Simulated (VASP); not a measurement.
# MnSb4 (P1) in VASP: single point with PBE

Aim: the single point of MnSb4 with PBE.

All numbers are computed with VASP 6.6.1; they aren't measurements. Logs are shortened: lines on timing, memory, paths and dates and some standing lists are left out, and cuts for length are marked.

**1. The cell of the first run**

The typed cell holds 5 atoms: a = 3.080 Å, b = 3.080 Å, c = 14.994 Å, α = 90.00°, β = 90.00°, γ = 90.00°.

**2. Single point, PBE, collinear spin, ferromagnetic start**

INCAR

```
SYSTEM = MnSb4
PREC     = Accurate       ! precision mode
ENCUT    = 500            ! plane-wave cutoff, eV
EDIFF    = 1E-6           ! SCF threshold, eV
ISMEAR   = -1             ! smearing method
SIGMA    = 0.01           ! smearing width, eV
LREAL    = .False.        ! projectors in reciprocal space
LASPH    = .True.         ! aspherical terms in the spheres
NELM     = 200            ! most SCF steps
ALGO     = Normal         ! electronic algorithm
ISIF     = 2              ! what is computed and relaxed
LWAVE    = .False.        ! write WAVECAR
LCHARG   = .False.        ! write CHGCAR
ISPIN    = 2              ! spin polarisation
MAGMOM   = 0 0 0 0 4      ! initial moments
LORBIT   = 11             ! projections on sites
LMAXMIX  = 4              ! l up to which the mixer works
GGA      = PE             ! functional
NBANDS   = 28             ! bands
GGA_COMPAT= .False.
```

KPOINTS

```
regular mesh
0
Gamma
  4 4 1
  0 0 0
```

POSCAR

```
MnSb4
1.0
    3.0805000000      0.0000000000      0.0000000000
    0.0000000000      3.0805000000      0.0000000000
    0.0000000000      0.0000000000     14.9942030000
Sb Mn
4 1
Direct
   -0.0076490000      0.0067940000      0.8205320000
   -0.0017160000      0.0108220000      0.6012430000
    0.0053450000     -0.0082610000      0.4022820000
   -0.0037160000      0.0036850000      0.1832670000
   -0.0145180000     -0.0032270000      0.0008150000
```

Potentials or basis: VASP PAW PBE potentials, release 64 (Sb, Mn_pv).

Command:

```console
$ cat potpaw_PBE.64/Sb/POTCAR potpaw_PBE.64/Mn_pv/POTCAR > POTCAR
$ mpirun -np 1 vasp_std > vasp.out
```

OUTCAR:

```text
SYSTEM = MnSb4
   PREC = Accurate
   ENCUT = 500
   EDIFF = 1E-6
   ISMEAR = -1
   LREAL = .False.
   LASPH = .True.
   NELM = 200
   ISIF = 2
   ISPIN = 2
   LORBIT = 11
   GGA = PE

 ion  position               nearest neighbor table
   1  0.992  0.007  0.821-   5 2.70   2 3.29
   2  0.998  0.011  0.601-   3 2.98   1 3.29
   3  0.005  0.992  0.402-   2 2.98   4 3.28
   4  0.996  0.004  0.183-   5 2.74   3 3.28
   5  0.985  0.997  0.001-   1 2.70   4 2.74

  LATTYP: Found a simple tetragonal cell.
 ALAT       =     3.0805000000
 C/A-ratio  =     4.8674575556

  Lattice vectors:

 A1 = (   3.0805000000,   0.0000000000,   0.0000000000)
 A2 = (   0.0000000000,   3.0805000000,   0.0000000000)
 A3 = (   0.0000000000,   0.0000000000,  14.9942030000)

Analysis of symmetry for initial positions (statically):
=====================================================================
 Subroutine PRICEL returns:
 Original cell was already a primitive cell.

 Routine SETGRP: Setting up the symmetry group for a
 simple tetragonal supercell.

 Subroutine GETGRP returns: Found  1 space group operations
 (whereof  1 operations were pure point group operations)
 out of a pool of 16 trial point group operations.

The static configuration has the point symmetry C_1 .

Analysis of symmetry for dynamics (positions and initial velocities):
=====================================================================
 Subroutine PRICEL returns:
 Original cell was already a primitive cell.

 Routine SETGRP: Setting up the symmetry group for a
 simple tetragonal supercell.

 Subroutine GETGRP returns: Found  1 space group operations
 (whereof  1 operations were pure point group operations)
 out of a pool of 16 trial point group operations.

The dynamic configuration has the point symmetry C_1 .

Analysis of structural, dynamic, and magnetic symmetry:
=====================================================================
 Subroutine PRICEL returns:
 Original cell was already a primitive cell.

 Routine SETGRP: Setting up the symmetry group for a
 simple tetragonal supercell.

 Subroutine GETGRP returns: Found  1 space group operations
 (whereof  1 operations were pure point group operations)
 out of a pool of 16 trial point group operations.

The overall configuration has the point symmetry C_1 .

 Subroutine INISYM returns: Found  1 space group operations
 (whereof  1 operations are pure point group operations),
 and found     1 'primitive' translations

----------------------------------------------------------------------------------------

                                     Primitive cell

  volume of cell :     142.2872

  direct lattice vectors                    reciprocal lattice vectors
     3.080500000  0.000000000  0.000000000     0.324622626  0.000000000  0.000000000
     0.000000000  3.080500000  0.000000000     0.000000000  0.324622626  0.000000000
     0.000000000  0.000000000 14.994203000     0.000000000  0.000000000  0.066692441

  length of vectors
     3.080500000  3.080500000 14.994203000     0.324622626  0.324622626  0.066692441

  position of ions in fractional coordinates (direct lattice)
     0.992351000  0.006794000  0.820532000
     0.998284000  0.010822000  0.601243000
     0.005345000  0.991739000  0.402282000
     0.996284000  0.003685000  0.183267000
     0.985482000  0.996773000  0.000815000

  ion indices of the primitive-cell ions
   primitive index   ion index
                 1           1
                 2           2
                 3           3
                 4           4
                 5           5

----------------------------------------------------------------------------------------

 KPOINTS: regular mesh

Automatic generation of k-mesh.
 Grid dimensions read from file:
 generate k-points for:    4    4    1

 Generating k-lattice:

  Cartesian coordinates                     Fractional coordinates (reciprocal lattice)
     0.081155657  0.000000000  0.000000000     0.250000000  0.000000000  0.000000000
     0.000000000  0.081155657  0.000000000     0.000000000  0.250000000  0.000000000
     0.000000000  0.000000000  0.066692441     0.000000000  0.000000000  1.000000000

  Length of vectors
     0.081155657  0.081155657  0.066692441

  Shift w.r.t. Gamma in fractional coordinates (k-lattice)
     0.000000000  0.000000000  0.000000000

 Subroutine IBZKPT returns following result:
 ===========================================

 Found     10 irreducible k-points:

 Following reciprocal coordinates:
            Coordinates               Weight
  0.000000  0.000000  0.000000      1.000000
  0.250000  0.000000  0.000000      2.000000
  0.000000  0.250000  0.000000      2.000000
  0.500000  0.000000  0.000000      1.000000
  0.000000  0.500000  0.000000      1.000000
  0.250000  0.250000  0.000000      2.000000
 -0.250000  0.250000  0.000000      2.000000
  0.500000  0.250000  0.000000      2.000000
 -0.250000  0.500000  0.000000      2.000000
  0.500000  0.500000  0.000000      1.000000
   k-points           NKPTS =     10   k-points in BZ     NKDIM =     10   number of bands    NBANDS=     28
   number of dos      NEDOS =    301   number of ions     NIONS =      5
   total plane-waves  NPLWV =  64512
   dimension x,y,z NGX =    24 NGY =   24 NGZ =  112
   dimension x,y,z NGXF=    48 NGYF=   48 NGZF=  224
   ions per type =               4   1
   NGX,Y,Z   is equivalent  to a cutoff of  12.95, 12.95, 12.42 a.u.
   NGXF,Y,Z  is equivalent  to a cutoff of  25.90, 25.90, 24.84 a.u.
 SYSTEM =  MnSb4
   PREC   = accura    normal or accurate (medium, high low for compatibility)
   ISTART =      0    job   : 0-new  1-cont  2-samecut
   ICHARG =      2    charge: 1-file 2-atom 10-const
   ISPIN  =      2    spin polarized calculation?
   LNONCOLLINEAR =      F non collinear calculations
   LSORBIT =      F    spin-orbit coupling
   LASPH  =      T    aspherical Exc in radial PAW
   ENCUT  =  500.0 eV  36.75 Ry    6.06 a.u.   5.62  5.62 27.34*2*pi/ulx,y,z
   NELM   =    200;   NELMIN=  2; NELMDL= -5     # of ELM steps
   EDIFF  = 0.1E-05   stopping-criterion for ELM
   LREAL  =      F    real-space projection
   EDIFFG = 0.1E-04   stopping-criterion for IOM
   NSW    =      0    number of steps for IOM
   IBRION =     -1    ionic relax: 0-MD 1-quasi-New 2-CG
   NFREE  =      0    steps in history (QN), initial steepest desc. (CG)
   ISIF   =      2    stress and relaxation
   ISYM   =      2    0-nonsym 1-usesym 2-fastsym
   POTIM  = 0.5000    time-step for ionic-motion
   TEBEG  =    0.0;   TEEND  =   0.0 temperature during run
   PSTRESS=    0.0 pullay stress
   NELECT =      33.0000    total number of electrons
   NUPDOWN=      -1.0000    fix difference up-down
   EMIN   =  10.00;   EMAX   =-10.00  energy-range for DOS
   EFERMI =   0.00;   METHOD = LEGACY
   ISMEAR =    -1;   SIGMA  =   0.01  broadening in eV -4-tet -1-fermi 0-gaus
   EFERMI_NEDOS =   21; number of points for ismear=-14 and -15
   IALGO  =     38    algorithm
   IMIX   =      4    mixing-type and parameters
     AMIX     =   0.40;   BMIX     =  1.00
     AMIX_MAG =   1.60;   BMIX_MAG =  1.00
  volume/ion in A,a.u.               =      28.46       192.04
  Fermi-wavevector in a.u.,A,eV,Ry     =   1.005829  1.900741 13.764908  1.011692
  Thomas-Fermi vector in A             =   2.138533
   LORBIT       =     11    0 simple, 1 ext, 2 COOP (PROOUT), +10 PAW based schemes
   GGA     = PE    functional components
   LHFCALC =     F    Hartree Fock is set to
   AEXX    =    0.0000 exact exchange contribution
   IVDW    =     0    specifies the selected vdW correction
   LEPSILON=     F    determine dielectric tensor
   LRPA    =     F    only Hartree local field effects (RPA)
 spin polarized calculation
  energy-cutoff  :      500.00
  volume of cell :      142.29
 maximum number of plane-waves:      3620
 NGX is ok and might be reduce to    24

 number of electron      33.0000004 magnetization       3.3622297

 Free energy of the ion-electron system (eV)
  ---------------------------------------------------
  ext. energy  EPLUGINS =         0.00000000
  ---------------------------------------------------
  free energy    TOTEN  =       -22.84109969 eV

  energy without entropy =      -22.83843489  energy(sigma->0) =      -22.83976729

 E-fermi :   6.3882     XC(G=0):  -9.6370

 val. band max:        6.3852152054   @ k =   0.2500   0.2500   0.0000
 cond. band min:       6.4385976563   @ k =   0.5000   0.5000   0.0000
 fundamental gap:      0.0533824509
 Fermi energy:         6.3882209208

 spin component 1

 k-point     1 :       0.0000    0.0000    0.0000
  band No.  band energies     occupation
      1     -43.3238      1.00000
      2     -43.3233      1.00000
      3     -43.0742      1.00000
      4      -5.6829      1.00000
      5      -4.9700      1.00000
      6      -4.7067      1.00000
[... 20 lines left out ...]
     27      13.7394      0.00000
[... 256 lines left out ...]
      5       0.3330      1.00000
      6       0.4780      1.00000
[... 20 lines left out ...]
     27       9.5842      0.00000
     28      10.0203      0.00000
 Fermi energy:         6.3882209208

 spin component 2

 k-point     1 :       0.0000    0.0000    0.0000
  band No.  band energies     occupation
      1     -39.5393      1.00000
      2     -39.4690      1.00000
      3     -39.4688      1.00000
      4      -5.7529      1.00000
      5      -5.0320      1.00000
      6      -4.7535      1.00000
[... 20 lines left out ...]
     27      13.7122      0.00000
[... 257 lines left out ...]
      6       0.4970      1.00000
[... 20 lines left out ...]
     27      10.1822      0.00000
     28      10.2233      0.00000

------------------------ aborting loop because EDIFF is reached ----------------------------------------

  FORCE on cell =-STRESS in cart. coord.  units (eV):
  Direction    XX          YY          ZZ          XY          YZ          ZX
  --------------------------------------------------------------------------------------
  -------------------------------------------------------------------------------------
  Total        1.3601668      1.3548005     -4.7637446      0.0165620     -0.0405047      0.0203003
  in kB       15.3157036     15.2552777    -53.6405526      0.1864905     -0.4560892      0.2285850
  external PRESSURE =      -7.6898571 kB  Pullay stress =       0.0000000 kB

 VOLUME and BASIS-vectors are now :
 -----------------------------------------------------------------------------
  energy-cutoff  :      500.00
  volume of cell :      142.29
      direct lattice vectors                 reciprocal lattice vectors
     3.080500000  0.000000000  0.000000000     0.324622626  0.000000000  0.000000000
     0.000000000  3.080500000  0.000000000     0.000000000  0.324622626  0.000000000
     0.000000000  0.000000000 14.994203000     0.000000000  0.000000000  0.066692441

 POSITION                                       TOTAL-FORCE (eV/Angst)
 -----------------------------------------------------------------------------------
      3.05694      0.02093     12.30322        -0.000349      0.007294      0.096935
      3.07521      0.03334      9.01516         0.001445     -0.010686     -0.175589
      0.01647      3.05505      6.03190        -0.006254      0.014330      0.171165
      3.06905      0.01135      2.74794         0.006905     -0.008194     -0.186165
      3.03578      3.07056      0.01222        -0.001747     -0.002744      0.093655
 -----------------------------------------------------------------------------------
    total drift:                                0.000684     -0.000916     -0.001282

  FREE ENERGIE OF THE ION-ELECTRON SYSTEM (eV)
  ---------------------------------------------------
  free  energy   TOTEN  =       -22.8410996923 eV

  energy  without entropy=      -22.8384348934  energy(sigma->0) =      -22.83976729

 total charge

# of ion       s       p       d       tot
------------------------------------------
    1        1.179   1.173   0.040   2.393
    2        1.209   1.116   0.041   2.366
    3        1.209   1.116   0.041   2.366
    4        1.179   1.169   0.040   2.388
    5        0.290   6.114   5.007  11.411
--------------------------------------------------
tot          5.067  10.688   5.169  20.924

 magnetization (x)

# of ion       s       p       d       tot
------------------------------------------
    1       -0.012  -0.041  -0.001  -0.053
    2       -0.009  -0.040  -0.002  -0.051
    3       -0.009  -0.040  -0.002  -0.051
    4       -0.012  -0.040  -0.001  -0.053
    5        0.012   0.017   3.515   3.543
--------------------------------------------------
tot         -0.030  -0.144   3.509   3.335
```

It took 2 min on 1 thread of Intel Xeon 8481C, shared host; peak memory 0.31 GiB.

Results:

* Free energy: -22.8411 eV
* Pressure: -0.8 GPa
* Largest force: 0.186 eV/Å
* Net moment: 3.36 μB per cell
* Site moments: Sb -0.05; Mn +3.54 μB
* Valence electrons inside the program's atomic spheres: Sb 2.39, 2.37 (each value once); Mn 11.41

Forces in eV/Å, atoms in the order of the input:
```
Sb   0.000  0.007  0.097
Sb   0.001 -0.011 -0.176
Sb  -0.006  0.014  0.171
Sb   0.007 -0.008 -0.186
Mn  -0.002 -0.003  0.094
```

Stress tensor (GPa, compression positive):
```
 1.53  0.02  0.02
 0.02  1.53 -0.05
 0.02 -0.05 -5.36
```

Levels at points of the mesh, in eV from the Fermi level:
Spin up:
```csv
k point,band 15,band 16,band 17,band 18,band 19,band 20,band 21,band 22
"(0.00, 0.00, 0.00)",-1.67,1.03,1.95,3.78,3.78,4.48,4.49,4.66
"(0.50, 0.00, 0.00)",-2.08,-1.87,-1.37,-1.15,0.24,0.27,3.30,3.40
"(0.00, 0.50, 0.00)",-2.08,-1.87,-1.37,-1.15,0.23,0.28,3.23,3.47
"(0.50, 0.50, 0.00)",-2.11,-2.11,-2.02,-1.42,-1.42,-1.15,0.05,1.08
```
Spin down:
```tsv
k point	band 12	band 13	band 14	band 15	band 16	band 17	band 18	band 19
(0.00, 0.00, 0.00)	-0.04	1.06	1.66	1.66	2.11	2.86	3.71	3.71
(0.50, 0.00, 0.00)	-3.08	-1.16	-0.79	-0.05	0.55	0.68	1.53	1.84
(0.00, 0.50, 0.00)	-3.08	-1.16	-0.79	-0.05	0.55	0.68	1.53	1.84
(0.50, 0.50, 0.00)	-2.41	-2.41	-1.84	-1.84	-1.20	-0.24	1.01	1.04
```

Caveat: the k points lie up to 0.51 Å⁻¹ apart; spin-orbit coupling is left out, which moves the levels of the heavy elements; a cell with one magnetic atom can't hold antiferromagnetic order, which such compounds often take.
